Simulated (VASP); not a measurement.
PbS, 4 atoms in the cell. The cell holds a slab with vacuum, 4 atoms: a = 4.047 Å, b = 4.047 Å, c = 11.757 Å, α = 93.68°, β = 93.68°, γ = 89.21°.  This cell differs from its parent crystal: equal xx and yy strain of -2 %.

| Quantity | Value |
| --- | --- |
| Program | VASP 6.6.1 |
| Task | single point |
| Functional | PBEsol |
| Potentials or basis | VASP PAW PBE potentials, release 64 (Pb_d, S) |
| Cutoff | 520 eV |
| k mesh | 7 × 7 × 3 |
| Occupations | fermi-dirac, width 0.01 eV |
| Spin | no spin polarisation |
| Dipole correction | no |
| Further INCAR settings | ALGO = Normal; EDIFF = 1e-07; NBANDS = 28 |

Potentials or basis: VASP PAW PBE potentials, release 64 (Pb_d, S).

Command:

```console
$ cat potpaw_PBE.64/Pb_d/POTCAR potpaw_PBE.64/S/POTCAR > POTCAR
$ mpirun -np 1 vasp_std > vasp.out
```

Hardware: 1 thread of AMD EPYC 9R45 96-Core Processor (Zen 5) (shared host).

Question: How long does it take, and how much memory?

Answer: It took 120 s on 1 thread of AMD EPYC 9R45 96-Core Processor (Zen 5), with other jobs on the host, peak memory 0.35 GiB. Counts: scf iterations 17, k points 44.
